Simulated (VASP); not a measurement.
# SiC (P6_3mc) in VASP: further runs

Runs on SiC. Level: PBE. Tasks: single point, elastic constants.

All numbers are computed with VASP 6.6.1; they aren't measurements. Logs are shortened: lines on timing, memory, paths and dates and some standing lists are left out, and cuts for length are marked.

## (1) The cell of the first run

The structure is hexagonal, space group P6_3mc (No. 186). Conventional cell: a = 3.092 Å, b = 3.092 Å, c = 5.074 Å, α = 90.00°, β = 90.00°, γ = 120.00°. Si (site symmetry 3m) has 4 C at 1.89 to 1.91 Å within 2.5 Å. C (site symmetry 3m) has 4 Si at 1.89 to 1.91 Å within 2.5 Å.

## (2) Single point, PBE

POSCAR

```
SiC
1.0
    3.0917665531      0.0000000000      0.0000000000
   -1.5458832765      2.6775483776      0.0000000000
    0.0000000000      0.0000000000      5.0740210596
Si C
2 2
Direct
    0.3333333333      0.6666666667      0.0045635119
    0.6666666667      0.3333333333      0.5045635119
    0.3333333333      0.6666666667      0.3804364881
    0.6666666667      0.3333333333      0.8804364881
```

INCAR.step1

```
SYSTEM = SiC
ALGO = Normal
EDIFF = 1E-7
ENCUT = 520
GGA = PE
ISIF = 2
ISMEAR = 0
LASPH = .TRUE.
LCHARG = .TRUE.
LREAL = .FALSE.
LWAVE = .FALSE.
NBANDS = 16
NELM = 60
PREC = Accurate
SIGMA = 0.02
```

KPOINTS.step1

```
k-points
0
G
  12 12 6
  0 0 0
```

INCAR.step2

```
SYSTEM = SiC
ALGO = Normal
EDIFF = 1E-7
ENCUT = 520
GGA = PE
ICHARG = 11
ISIF = 2
ISMEAR = -5
LASPH = .TRUE.
LCHARG = .FALSE.
LORBIT = 10
LREAL = .FALSE.
LWAVE = .FALSE.
NBANDS = 16
NEDOS = 1001
NELM = 60
PREC = Accurate
SIGMA = 0.02
```

KPOINTS.step2

```
k-points
0
G
  18 18 9
  0 0 0
```

Potentials or basis: VASP PAW PBE potentials, release 64 (Si, C).

Command:

```sh
> cat potpaw_PBE.64/Si/POTCAR potpaw_PBE.64/C/POTCAR > POTCAR
> cp INCAR.step1 INCAR
> cp KPOINTS.step1 KPOINTS
> mpirun -np 1 vasp_std > vasp.out
> cp INCAR.step2 INCAR
> cp KPOINTS.step2 KPOINTS
> mpirun -np 1 vasp_std > vasp.out
```

OUTCAR:

```text
SYSTEM = SiC
   EDIFF = 1E-7
   ENCUT = 520
   GGA = PE
   ICHARG = 11
   ISIF = 2
   ISMEAR = -5
   LASPH = .TRUE.
   LORBIT = 10
   LREAL = .FALSE.
   NELM = 60
   PREC = Accurate

 ion  position               nearest neighbor table
   1  0.333  0.667  0.005-   4 1.89   4 1.89   4 1.89   3 1.91   2 3.10   2 3.10   2 3.10   2 3.10
                             2 3.10   2 3.10
   2  0.667  0.333  0.505-   3 1.89   3 1.89   3 1.89   4 1.91   1 3.10   1 3.10   1 3.10   1 3.10
                             1 3.10   1 3.10
   3  0.333  0.667  0.380-   2 1.89   2 1.89   2 1.89   1 1.91
   4  0.667  0.333  0.880-   1 1.89   1 1.89   1 1.89   2 1.91

  LATTYP: Found a hexagonal cell.
 ALAT       =     3.0917665531
 C/A-ratio  =     1.6411397732

  Lattice vectors:

 A1 = (   3.0917665531,   0.0000000000,   0.0000000000)
 A2 = (  -1.5458832765,   2.6775483776,   0.0000000000)
 A3 = (   0.0000000000,   0.0000000000,   5.0740210596)

Analysis of symmetry for initial positions (statically):
=====================================================================
 Subroutine PRICEL returns:
 Original cell was already a primitive cell.

 Routine SETGRP: Setting up the symmetry group for a
 hexagonal supercell.

 Subroutine GETGRP returns: Found 12 space group operations
 (whereof  6 operations were pure point group operations)
 out of a pool of 24 trial point group operations.

The static configuration has the point symmetry C_3v.
 The point group associated with its full space group is C_6v.

Analysis of symmetry for dynamics (positions and initial velocities):
=====================================================================
 Subroutine PRICEL returns:
 Original cell was already a primitive cell.

 Routine SETGRP: Setting up the symmetry group for a
 hexagonal supercell.

 Subroutine GETGRP returns: Found 12 space group operations
 (whereof  6 operations were pure point group operations)
 out of a pool of 24 trial point group operations.

The dynamic configuration has the point symmetry C_3v.
 The point group associated with its full space group is C_6v.

 Subroutine INISYM returns: Found 12 space group operations
 (whereof  6 operations are pure point group operations),
 and found     1 'primitive' translations

----------------------------------------------------------------------------------------

                                     Primitive cell

  volume of cell :      42.0045

  direct lattice vectors                    reciprocal lattice vectors
     3.091766553  0.000000000  0.000000000     0.323439685  0.186737989  0.000000000
    -1.545883276  2.677548378  0.000000000     0.000000000  0.373475978  0.000000000
     0.000000000  0.000000000  5.074021060     0.000000000  0.000000000  0.197082351

  length of vectors
     3.091766553  3.091766553  5.074021060     0.373475978  0.373475978  0.197082351

  position of ions in fractional coordinates (direct lattice)
     0.333333333  0.666666667  0.004563512
     0.666666667  0.333333333  0.504563512
     0.333333333  0.666666667  0.380436488
     0.666666667  0.333333333  0.880436488

  ion indices of the primitive-cell ions
   primitive index   ion index
                 1           1
                 2           2
                 3           3
                 4           4

----------------------------------------------------------------------------------------

 KPOINTS: k-points

Automatic generation of k-mesh.
 Grid dimensions read from file:
 generate k-points for:   18   18    9

 Generating k-lattice:

  Cartesian coordinates                     Fractional coordinates (reciprocal lattice)
     0.017968871  0.010374333  0.000000000     0.055555556  0.000000000  0.000000000
     0.000000000  0.020748665  0.000000000     0.000000000  0.055555556  0.000000000
     0.000000000  0.000000000  0.021898039     0.000000000  0.000000000  0.111111111

  Length of vectors
     0.020748665  0.020748665  0.021898039

  Shift w.r.t. Gamma in fractional coordinates (k-lattice)
     0.000000000  0.000000000  0.000000000

 TETIRR: Found   2805 inequivalent tetrahedra from    17496

 Subroutine IBZKPT returns following result:
 ===========================================

 Found    185 irreducible k-points:

 Following reciprocal coordinates:
            Coordinates               Weight
  0.000000  0.000000  0.000000      1.000000
  0.055556  0.000000  0.000000      6.000000
  0.111111  0.000000  0.000000      6.000000
  0.166667  0.000000  0.000000      6.000000
  0.222222 -0.000000  0.000000      6.000000
  0.277778 -0.000000  0.000000      6.000000
[... 16 lines left out ...]
  0.333333  0.111111  0.000000     12.000000
  0.388889  0.111111  0.000000     12.000000
 [... further k-points ...]
   k-points           NKPTS =    185   k-points in BZ     NKDIM =    185   number of bands    NBANDS=     16
   number of dos      NEDOS =   1001   number of ions     NIONS =      4
   total plane-waves  NPLWV =  23040
   dimension x,y,z NGX =    24 NGY =   24 NGZ =   40
   dimension x,y,z NGXF=    48 NGYF=   48 NGZF=   80
   ions per type =               2   2
   NGX,Y,Z   is equivalent  to a cutoff of  12.90, 12.90, 13.11 a.u.
   NGXF,Y,Z  is equivalent  to a cutoff of  25.81, 25.81, 26.21 a.u.
 SYSTEM =  SiC
   PREC   = accura    normal or accurate (medium, high low for compatibility)
   ISTART =      0    job   : 0-new  1-cont  2-samecut
   ICHARG =     11    charge: 1-file 2-atom 10-const
   ISPIN  =      1    spin polarized calculation?
   LNONCOLLINEAR =      F non collinear calculations
   LSORBIT =      F    spin-orbit coupling
   LASPH  =      T    aspherical Exc in radial PAW
   ENCUT  =  520.0 eV  38.22 Ry    6.18 a.u.   5.75  5.75  9.43*2*pi/ulx,y,z
   NELM   =     60;   NELMIN=  2; NELMDL=  0     # of ELM steps
   EDIFF  = 0.1E-06   stopping-criterion for ELM
   LREAL  =      F    real-space projection
   EDIFFG = 0.1E-05   stopping-criterion for IOM
   NSW    =      0    number of steps for IOM
   IBRION =     -1    ionic relax: 0-MD 1-quasi-New 2-CG
   NFREE  =      0    steps in history (QN), initial steepest desc. (CG)
   ISIF   =      2    stress and relaxation
   ISYM   =      2    0-nonsym 1-usesym 2-fastsym
   POTIM  = 0.5000    time-step for ionic-motion
   TEBEG  =    0.0;   TEEND  =   0.0 temperature during run
   PSTRESS=    0.0 pullay stress
   NELECT =      16.0000    total number of electrons
   NUPDOWN=      -1.0000    fix difference up-down
   EMIN   =  10.00;   EMAX   =-10.00  energy-range for DOS
   EFERMI =   0.00;   METHOD = LEGACY
   ISMEAR =    -5;   SIGMA  =   0.02  broadening in eV -4-tet -1-fermi 0-gaus
   EFERMI_NEDOS =   21; number of points for ismear=-14 and -15
   IALGO  =     38    algorithm
   IMIX   =      4    mixing-type and parameters
     AMIX     =   0.40;   BMIX     =  1.00
     AMIX_MAG =   1.60;   BMIX_MAG =  1.00
  volume/ion in A,a.u.               =      10.50        70.87
  Fermi-wavevector in a.u.,A,eV,Ry     =   1.186723  2.242581 19.161244  1.408312
  Thomas-Fermi vector in A             =   2.322890
   LORBIT       =     10    0 simple, 1 ext, 2 COOP (PROOUT), +10 PAW based schemes
   GGA     = PE    functional components
   LHFCALC =     F    Hartree Fock is set to
   AEXX    =    0.0000 exact exchange contribution
   IVDW    =     0    specifies the selected vdW correction
   LEPSILON=     F    determine dielectric tensor
   LRPA    =     F    only Hartree local field effects (RPA)
 non-spin polarized calculation
 Fermi weights with tetrahedron method with Bloechl corrections
  energy-cutoff  :      520.00
  volume of cell :       42.00
 maximum number of plane-waves:      1152
 NGX is ok and might be reduce to    24

 number of electron      16.0000000 magnetization

 Free energy of the ion-electron system (eV)
  ---------------------------------------------------
  ext. energy  EPLUGINS =         0.00000000
  ---------------------------------------------------
  free energy    TOTEN  =       -30.11028076 eV

  energy without entropy =      -30.11028076  energy(sigma->0) =      -30.11028076

 E-fermi :   8.0978     XC(G=0): -11.2833

 val. band max:        8.0853508824   @ k =   0.0000   0.0000   0.0000
 cond. band min:      10.3896747609   @ k =   0.3333   0.3333   0.0000
 fundamental gap:      2.3043238785
 Fermi energy:         8.0977940002

 k-point     1 :       0.0000    0.0000    0.0000
  band No.  band energies     occupation
      1      -7.3608      2.00000
      2      -3.8514      2.00000
      3      -0.5228      2.00000
      4       6.7761      2.00000
      5       6.7761      2.00000
      6       7.9768      2.00000
[... 8 lines left out ...]
     15      16.9343      0.00000
     16      19.3057      0.00000

 k-point     2 :       0.0556    0.0000    0.0000
  band No.  band energies     occupation
      1      -7.3079      2.00000
      2      -3.8061      2.00000
      3      -0.4742      2.00000
      4       6.4548      2.00000
      5       6.6794      2.00000
      6       7.8633      2.00000
[... 8 lines left out ...]
     15      17.0733      0.00000
     16      18.8522      0.00000

 k-point     3 :       0.1111    0.0000    0.0000
  band No.  band energies     occupation
      1      -7.1495      2.00000
      2      -3.6716      2.00000
      3      -0.3299      2.00000
      4       5.6512      2.00000
      5       6.4280      2.00000
      6       7.3017      2.00000
[... 8 lines left out ...]
     15      17.4421      0.00000
     16      18.0481      0.00000
[... 362 lines left out ...]
 k-point    23 :       0.3333    0.1111    0.0000
  band No.  band energies     occupation
      1      -4.8068      2.00000
      2      -2.2818      2.00000
      3       0.5626      2.00000
      4       2.1840      2.00000
      5       2.8883      2.00000
      6       4.1760      2.00000
[... 8 lines left out ...]
     15      18.7523      0.00000
     16      19.6766      0.00000

 k-point    24 :       0.3889    0.1111    0.0000
  band No.  band energies     occupation
      1      -4.2425      2.00000
      2      -2.4175      2.00000
      3       0.4667      2.00000
      4       2.1637      2.00000
      5       2.6554      2.00000
      6       4.0106      2.00000
[... 8 lines left out ...]
     15      18.8063      0.00000
     16      20.0392      0.00000

 [... further k-points ...]

------------------------ aborting loop because EDIFF is reached ----------------------------------------

  FORCE on cell =-STRESS in cart. coord.  units (eV):
  Direction    XX          YY          ZZ          XY          YZ          ZX
  --------------------------------------------------------------------------------------
  -------------------------------------------------------------------------------------
  Total       -0.0026614     -0.0026614     -0.0045833     -0.0000000      0.0000000     -0.0000000
  in kB       -0.1015143     -0.1015143     -0.1748204     -0.0000000      0.0000000     -0.0000000
  external PRESSURE =      -0.1259497 kB  Pullay stress =       0.0000000 kB

 VOLUME and BASIS-vectors are now :
 -----------------------------------------------------------------------------
  energy-cutoff  :      520.00
  volume of cell :       42.00
      direct lattice vectors                 reciprocal lattice vectors
     3.091766553  0.000000000  0.000000000     0.323439685  0.186737989  0.000000000
    -1.545883276  2.677548378  0.000000000     0.000000000  0.373475978  0.000000000
     0.000000000  0.000000000  5.074021060     0.000000000  0.000000000  0.197082351

 POSITION                                       TOTAL-FORCE (eV/Angst)
 -----------------------------------------------------------------------------------
     -0.00000      1.78503      0.02316         0.000000     -0.000000      0.003374
      1.54588      0.89252      2.56017         0.000000      0.000000      0.003374
     -0.00000      1.78503      1.93034         0.000000     -0.000000     -0.003374
      1.54588      0.89252      4.46735        -0.000000      0.000000     -0.003374
 -----------------------------------------------------------------------------------
    total drift:                               -0.000000      0.000000     -0.000164

  FREE ENERGIE OF THE ION-ELECTRON SYSTEM (eV)
  ---------------------------------------------------
  free  energy   TOTEN  =       -30.1102807628 eV

  energy  without entropy=      -30.1102807628  energy(sigma->0) =      -30.11028076

 total charge

# of ion       s       p       d       tot
------------------------------------------
    1        0.707   0.956   0.000   1.663
    2        0.707   0.956   0.000   1.663
    3        0.836   1.697   0.000   2.533
    4        0.836   1.697   0.000   2.533
--------------------------------------------------
tot          3.086   5.306   0.000   8.392
```

It took 2.2 min on 1 thread of Intel Xeon 8259CL, shared host; peak memory 0.22 GiB.

What came out:

* Valence electrons inside the program's atomic spheres: Si 1.66; C 2.53

Levels at points of the mesh, in eV from the valence-band top:
| k point | band 6 | band 7 | band 8 | band 9 | band 10 | band 11 |
| --- | --- | --- | --- | --- | --- | --- |
| (0.00, 0.00, 0.00) | -0.11 | 0.00 | 0.00 | 4.68 | 6.05 | 6.58 |
| (0.50, 0.00, 0.00) | -3.29 | -3.24 | -1.19 | 2.75 | 4.21 | 6.76 |

## (3) Elastic constants, PBE

This run uses another cell than the first one, of 9.63 Å³/atom.

INCAR

```
SYSTEM = SiC
PREC     = Accurate       ! precision mode
ENCUT    = 600            ! plane-wave cutoff, eV
EDIFF    = 1E-8           ! SCF threshold, eV
ISMEAR   = 0              ! smearing method
SIGMA    = 0.01           ! smearing width, eV
LREAL    = .False.        ! projectors in reciprocal space
LASPH    = .True.         ! aspherical terms in the spheres
NELM     = 80             ! most SCF steps
ALGO     = Normal         ! electronic algorithm
ISIF     = 3              ! what is computed and relaxed
LWAVE    = .False.        ! write WAVECAR
LCHARG   = .False.        ! write CHGCAR
GGA      = PE             ! functional
IBRION   = 6              ! ionic algorithm
NFREE    = 2            
POTIM    = 0.015          ! step
NSW      = 1              ! ionic steps
```

KPOINTS

```
Automatic mesh
0
Gamma
  12 12 6
  0 0 0
```

POSCAR

```
SiC
1.0
    3.0043591517      0.0000000000      0.0000000000
   -1.5021795758      2.6018513475      0.0000000000
    0.0000000000      0.0000000000      4.9266059155
Si C
2 2
Direct
    0.3333333333      0.6666666667      0.0046000658
    0.6666666667      0.3333333333      0.5046000658
    0.3333333333      0.6666666667      0.3803999342
    0.6666666667      0.3333333333      0.8803999342
```

Potentials or basis: VASP PAW PBE potentials, release 64 (Si, C).

Command:

```sh
> cat potpaw_PBE.64/Si/POTCAR potpaw_PBE.64/C/POTCAR > POTCAR
> mpirun -np 1 vasp_std > vasp.out
```

It took 8.3 min on 1 thread of Intel Xeon 6975P-C (Granite Rapids), shared host; peak memory 0.49 GiB.

The run converged. Its results:

| Property | Result |
| --- | --- |
| Voigt bulk modulus | 294 GPa |
| Highest phonon frequency at Γ, LO-TO splitting left out | 902 cm⁻¹ |

Phonon frequencies in cm⁻¹ (negative: imaginary):
| q point | frequencies |
| --- | --- |
| (0.000, 0.000, 0.000) | 0 0 0 253 253 630 827 833 833 858 858 902 |

Elastic tensor in Voigt notation (GPa, in the Cartesian axes of the cell as first typed):
```
600 178 110   0   0   0
178 600 110   0   0   0
110 110 650   0   0   0
  0   0   0 158   0   0
  0   0   0   0 158   0
  0   0   0   0   0 211
```

Clamped-ion elastic tensor (GPa):
```
686 136  66   0   0   0
136 686  66   0   0   0
 66  66 735   0   0   0
  0   0   0 182   0   0
  0   0   0   0 182   0
  0   0   0   0   0 275
```

On the elastic constants: the cell is under a pressure of 21.7 GPa, the mean of the first three numbers on OUTCAR's first "in kB" line. That line isn't among those quoted here. With IBRION = 6, VASP's tables follow a convention in which the nine constants of the upper-left block (C11, C12, …, C33) lack the cell's pressure, while stability, moduli and sound speeds follow from the slopes of stress against strain, which include it. So 21.7 GPa was added to those nine, and the others, such as C44, are unchanged. That makes C11 600 GPa in place of 578, and the Voigt bulk modulus 294 GPa in place of 272.

Caveat: the cell is under stress, which shifts elastic constants.
